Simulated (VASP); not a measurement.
# HCl in VASP: single point with r2SCAN+D3(BJ)

Aim: the single point of HCl with r2SCAN+D3(BJ).

All numbers are computed with VASP 6.6.1; they aren't measurements. Logs are shortened: lines on timing, memory, paths and dates and some standing lists are left out, and cuts for length are marked.

### 1 The cell of the first run

The cell holds a disordered packing, 24 atoms: a = 8.557 Å, b = 8.492 Å, c = 8.550 Å, α = 90.00°, β = 90.00°, γ = 90.00°.

### 2 Single point, r2SCAN+D3(BJ)

The input, POSCAR:

```
HCl
1.0
    8.5568000000      0.0000000000      0.0000000000
    0.0000000000      8.4921080000      0.0000000000
    0.0000000000      0.0000000000      8.5501890000
Cl H
12 12
Direct
    0.1734643792      0.0620222918      0.3078060614
    0.8485999439      0.8038993381      0.5397775418
    0.6371657629      0.1646705388      0.2885784162
    0.3226556657      0.0853733843      0.9326928329
    0.7210639491      0.0005770063      0.8791618524
    0.9914921466      0.3764200832      0.6143489928
    0.4655128085      0.7278875869      0.1636922880
    0.9351977375      0.6926430987      0.1536574221
    0.1596157442      0.7377084700      0.8078885742
    0.5517015707      0.4682229665      0.6478804153
    0.4458909873      0.8798051085      0.5645021414
   -0.0383554600      0.3259143666      1.0127261514
    0.2354618549      0.0595494075      0.1711307200
    0.9005352468      0.7752963104      0.4021899399
    0.5134512902      0.1776943958      0.3704245602
    0.2698321803     -0.0408732437      0.8509402541
    0.5968002057      0.0425571601      0.8066839224
    1.0737892670      0.4229456338      0.7305569503
    0.5236887622      0.8301943404      0.0773784065
    1.0570423523      0.6107788549      0.1807913252
    0.2696101346      0.7540648329      0.7113760877
    0.5308409686      0.5571879208      0.5309005450
    0.3482376589      0.8800052943      0.4443293593
    0.0923592932      0.2499968206      0.9800017286
```

The input, INCAR.step1:

```
ALGO = Normal
EDIFF = 1E-5
ENCUT = 440
GGA = PE
GGA_COMPAT = F
ISMEAR = -1
LASPH = T
LCHARG = F
LREAL = F
LWAVE = T
NBANDS = 66
NELM = 120
PREC = Accurate
SIGMA = 0.02
```

The input, INCAR.step2:

```
ALGO = Normal
EDIFF = 1E-6
ENCUT = 440
GGA_COMPAT = F
ISIF = 2
ISMEAR = -1
ISTART = 1
IVDW = 12
LASPH = T
LCHARG = F
LMIXTAU = T
LREAL = F
LWAVE = F
METAGGA = R2SCAN
NBANDS = 66
NELM = 120
PREC = Accurate
SIGMA = 0.02
VDW_A1 = 0.49484001
VDW_A2 = 5.73083694
VDW_S6 = 1.0
VDW_S8 = 0.78981345
```

The input, KPOINTS:

```
k-points
0
Gamma
  1 1 1
```

Potentials or basis: VASP PAW PBE potentials, release 64 (Cl, H).

Launch:

```console
> cat potpaw_PBE.64/Cl/POTCAR potpaw_PBE.64/H/POTCAR > POTCAR
> cp INCAR.step1 INCAR
> mpirun -np 1 vasp_gam > vasp.out
> cp INCAR.step2 INCAR
> mpirun -np 1 vasp_gam > vasp.out
```

OUTCAR:

```text
EDIFF = 1E-6
   ENCUT = 440
   ISIF = 2
   ISMEAR = -1
   ISTART = 1
   IVDW = 12
   LASPH = T
   LREAL = F
   METAGGA = R2SCAN
   NELM = 120
   PREC = Accurate
 IVDW          = 12

 ion  position               nearest neighbor table
   1  0.173  0.062  0.308-  13 1.28
   2  0.849  0.804  0.540-  14 1.28
   3  0.637  0.165  0.289-  15 1.27
   4  0.323  0.085  0.933-  16 1.36
   5  0.721  0.001  0.879-  17 1.28
   6  0.991  0.376  0.614-  18 1.28
[... 16 lines left out ...]
  23  0.348  0.880  0.444-  11 1.32
  24  0.092  0.250  0.980-  12 1.32

  LATTYP: Found a simple orthorhombic cell.
 ALAT       =     8.4921080000
 B/A-ratio  =     1.0068394090
 C/A-ratio  =     1.0076178965

  Lattice vectors:

 A1 = (   0.0000000000,   8.4921080000,   0.0000000000)
 A2 = (   0.0000000000,   0.0000000000,   8.5501890000)
 A3 = (   8.5568000000,   0.0000000000,   0.0000000000)

Analysis of symmetry for initial positions (statically):
=====================================================================
 Subroutine PRICEL returns:
 Original cell was already a primitive cell.

 Routine SETGRP: Setting up the symmetry group for a
 simple orthorhombic supercell.

 Subroutine GETGRP returns: Found  1 space group operations
 (whereof  1 operations were pure point group operations)
 out of a pool of  8 trial point group operations.

The static configuration has the point symmetry C_1 .

Analysis of symmetry for dynamics (positions and initial velocities):
=====================================================================
 Subroutine PRICEL returns:
 Original cell was already a primitive cell.

 Routine SETGRP: Setting up the symmetry group for a
 simple orthorhombic supercell.

 Subroutine GETGRP returns: Found  1 space group operations
 (whereof  1 operations were pure point group operations)
 out of a pool of  8 trial point group operations.

The dynamic configuration has the point symmetry C_1 .

 Subroutine INISYM returns: Found  1 space group operations
 (whereof  1 operations are pure point group operations),
 and found     1 'primitive' translations

----------------------------------------------------------------------------------------

                                     Primitive cell

  volume of cell :     621.3018

  direct lattice vectors                    reciprocal lattice vectors
     8.556800000  0.000000000  0.000000000     0.116866118  0.000000000  0.000000000
     0.000000000  8.492108000  0.000000000     0.000000000  0.117756392  0.000000000
     0.000000000  0.000000000  8.550189000     0.000000000  0.000000000  0.116956479

  length of vectors
     8.556800000  8.492108000  8.550189000     0.116866118  0.117756392  0.116956479

  position of ions in fractional coordinates (direct lattice)
     0.173464379  0.062022292  0.307806061
     0.848599944  0.803899338  0.539777542
     0.637165763  0.164670539  0.288578416
     0.322655666  0.085373384  0.932692833
     0.721063949  0.000577006  0.879161852
     0.991492147  0.376420083  0.614348993
[... 16 lines left out ...]
     0.348237659  0.880005294  0.444329359
     0.092359293  0.249996821  0.980001729

  ion indices of the primitive-cell ions
   primitive index   ion index
                 1           1
                 2           2
                 3           3
                 4           4
                 5           5
                 6           6
[... 16 lines left out ...]
                23          23
                24          24

----------------------------------------------------------------------------------------

 KPOINTS: k-points

Automatic generation of k-mesh.
 Grid dimensions read from file:
 generate k-points for:    1    1    1

 Generating k-lattice:

  Cartesian coordinates                     Fractional coordinates (reciprocal lattice)
     0.116866118  0.000000000  0.000000000     1.000000000  0.000000000  0.000000000
     0.000000000  0.117756392  0.000000000     0.000000000  1.000000000  0.000000000
     0.000000000  0.000000000  0.116956479     0.000000000  0.000000000  1.000000000

  Length of vectors
     0.116866118  0.117756392  0.116956479

  Shift w.r.t. Gamma in fractional coordinates (k-lattice)
     0.000000000  0.000000000  0.000000000

 Subroutine IBZKPT returns following result:
 ===========================================

 Found      1 irreducible k-points:

 Following reciprocal coordinates:
            Coordinates               Weight
  0.000000  0.000000  0.000000      1.000000
   k-points           NKPTS =      1   k-points in BZ     NKDIM =      1   number of bands    NBANDS=     66
   number of dos      NEDOS =    301   number of ions     NIONS =     24
   total plane-waves  NPLWV = 216000
   dimension x,y,z NGX =    60 NGY =   60 NGZ =   60
   dimension x,y,z NGXF=   120 NGYF=  120 NGZF=  120
   ions per type =              12  12
   NGX,Y,Z   is equivalent  to a cutoff of  11.66, 11.75, 11.67 a.u.
   NGXF,Y,Z  is equivalent  to a cutoff of  23.31, 23.49, 23.33 a.u.
 SYSTEM =  unknown system
   PREC   = accura    normal or accurate (medium, high low for compatibility)
   ISTART =      1    job   : 0-new  1-cont  2-samecut
   ICHARG =      0    charge: 1-file 2-atom 10-const
   ISPIN  =      1    spin polarized calculation?
   LNONCOLLINEAR =      F non collinear calculations
   LSORBIT =      F    spin-orbit coupling
   LASPH  =      T    aspherical Exc in radial PAW
   ENCUT  =  440.0 eV  32.34 Ry    5.69 a.u.  14.64 14.52 14.62*2*pi/ulx,y,z
   NELM   =    120;   NELMIN=  2; NELMDL=  0     # of ELM steps
   EDIFF  = 0.1E-05   stopping-criterion for ELM
   LREAL  =      F    real-space projection
   EDIFFG = 0.1E-04   stopping-criterion for IOM
   NSW    =      0    number of steps for IOM
   IBRION =     -1    ionic relax: 0-MD 1-quasi-New 2-CG
   NFREE  =      0    steps in history (QN), initial steepest desc. (CG)
   ISIF   =      2    stress and relaxation
   ISYM   =      2    0-nonsym 1-usesym 2-fastsym
   POTIM  = 0.5000    time-step for ionic-motion
   TEBEG  =    0.0;   TEEND  =   0.0 temperature during run
   PSTRESS=    0.0 pullay stress
   NELECT =      96.0000    total number of electrons
   NUPDOWN=      -1.0000    fix difference up-down
   EMIN   =  10.00;   EMAX   =-10.00  energy-range for DOS
   EFERMI =   0.00;   METHOD = LEGACY
   ISMEAR =    -1;   SIGMA  =   0.02  broadening in eV -4-tet -1-fermi 0-gaus
   EFERMI_NEDOS =   21; number of points for ismear=-14 and -15
   IALGO  =     38    algorithm
   IMIX   =      4    mixing-type and parameters
     AMIX     =   0.40;   BMIX     =  1.00
     AMIX_MAG =   1.60;   BMIX_MAG =  1.00
  volume/ion in A,a.u.               =      25.89       174.70
  Fermi-wavevector in a.u.,A,eV,Ry     =   0.878478  1.660083 10.499944  0.771724
  Thomas-Fermi vector in A             =   1.998570
   LORBIT       =      0    0 simple, 1 ext, 2 COOP (PROOUT), +10 PAW based schemes
   METAGGA = R2SCAN    functional components
   LHFCALC =     F    Hartree Fock is set to
   AEXX    =    0.0000 exact exchange contribution
   IVDW    =    12    specifies the selected vdW correction
   LEPSILON=     F    determine dielectric tensor
   LRPA    =     F    only Hartree local field effects (RPA)
 non-spin polarized calculation
  energy-cutoff  :      440.00
  volume of cell :      621.30
 maximum number of plane-waves:      6543
 NGX is ok and might be reduce to    60

 number of electron      96.0000002 magnetization

 Free energy of the ion-electron system (eV)
  ---------------------------------------------------
  ext. energy  EPLUGINS =         0.00000000
  ---------------------------------------------------
  free energy    TOTEN  =      -126.25790984 eV

  energy without entropy =     -126.25790984  energy(sigma->0) =     -126.25790984

 E-fermi :  -3.1797     XC(G=0):  -6.1811

 val. band max:       -3.6845860019   @ k =   0.0000   0.0000   0.0000
 cond. band min:       1.9144598371   @ k =   0.0000   0.0000   0.0000
 fundamental gap:      5.5990458390
 Fermi energy:        -3.1797422713

 k-point     1 :       0.0000    0.0000    0.0000
  band No.  band energies     occupation
      1     -19.3221      2.00000
      2     -18.9470      2.00000
      3     -18.8321      2.00000
      4     -18.7535      2.00000
      5     -18.6824      2.00000
      6     -18.5112      2.00000
[... 52 lines left out ...]
     59       4.3426      0.00000
     60       4.7348      0.00000
 [bands above 60 left out]

------------------------ aborting loop because EDIFF is reached ----------------------------------------

 Edisp (eV)   -0.74896

 E8    (eV) :    -0.1686

  FORCE on cell =-STRESS in cart. coord.  units (eV):
  Direction    XX          YY          ZZ          XY          YZ          ZX
  --------------------------------------------------------------------------------------
  -------------------------------------------------------------------------------------
  Total      -0.07093    -0.09010     2.43758     0.09726    -1.20572    -2.18911
  in kB      -0.18291    -0.23236     6.28589     0.25080    -3.10925    -5.64516
  external pressure =        1.96 kB  Pullay stress =        0.00 kB

 VOLUME and BASIS-vectors are now :
 -----------------------------------------------------------------------------
  energy-cutoff  :      440.00
  volume of cell :      621.30
      direct lattice vectors                 reciprocal lattice vectors
     8.556800000  0.000000000  0.000000000     0.116866118  0.000000000  0.000000000
     0.000000000  8.492108000  0.000000000     0.000000000  0.117756392  0.000000000
     0.000000000  0.000000000  8.550189000     0.000000000  0.000000000  0.116956479

 POSITION                                       TOTAL-FORCE (eV/Angst)
 -----------------------------------------------------------------------------------
      1.48430      0.52670      2.63180        -0.160726     -0.003158      0.389834
      7.26130      6.82680      4.61520        -0.014726      0.129156      0.181717
      5.45210      1.39840      2.46740         0.082648      0.040096     -0.154716
      2.76090      0.72500      7.97470        -0.239707     -0.630260     -0.788532
      6.17000      0.00490      7.51700        -0.029374     -0.150408     -0.004352
      8.48400      3.19660      5.25280         0.164280     -0.064900     -0.167888
[... 16 lines left out ...]
      2.97980      7.47310      3.79910         0.510145      0.219479      0.651549
      0.79030      2.12300      8.37920        -0.927851      0.391250      0.174025
 -----------------------------------------------------------------------------------
    total drift:                               -0.000512      0.001293     -0.006398

  FREE ENERGIE OF THE ION-ELECTRON SYSTEM (eV)
  ---------------------------------------------------
  free  energy   TOTEN  =      -127.0068690250 eV

  energy  without entropy=     -127.0068690250  energy(sigma->0) =     -127.00686902
```

Wall time 3.6 min (1 thread of Intel Xeon 8481C, shared host); peak memory 0.51 GiB.

What came out:

- Free energy: -127.0069 eV
- Pressure: 0.2 GPa
- Largest force: 1.384 eV/Å
- Dispersion energy per atom: -0.031 eV

Forces on the atoms (eV/Å):
```
Cl  -0.161 -0.003  0.390
Cl  -0.015  0.129  0.182
Cl   0.083  0.040 -0.155
Cl  -0.240 -0.630 -0.789
Cl  -0.029 -0.150 -0.004
Cl   0.164 -0.065 -0.168
Cl  -0.557 -0.979  0.740
Cl  -0.106  0.244 -0.061
Cl  -0.732 -0.087  0.824
Cl  -0.042 -0.303  0.347
Cl  -0.523 -0.095 -0.743
Cl   0.998 -0.547 -0.060
H    0.089 -0.121 -0.190
H   -0.011 -0.061 -0.172
H   -0.102  0.016  0.138
H    0.085  0.827  0.828
H    0.109  0.054  0.033
H   -0.117  0.026 -0.091
H    0.609  0.979 -0.766
H    0.074 -0.122 -0.005
H    0.797 -0.031 -0.804
H    0.044  0.267 -0.300
H    0.510  0.219  0.652
H   -0.928  0.391  0.174
```

Caveat: the k points lie up to 0.74 Å⁻¹ apart; the atoms stand as in a frame of molecular dynamics; the PAW data sets were made with another functional, which shifts forces and pressure a little.
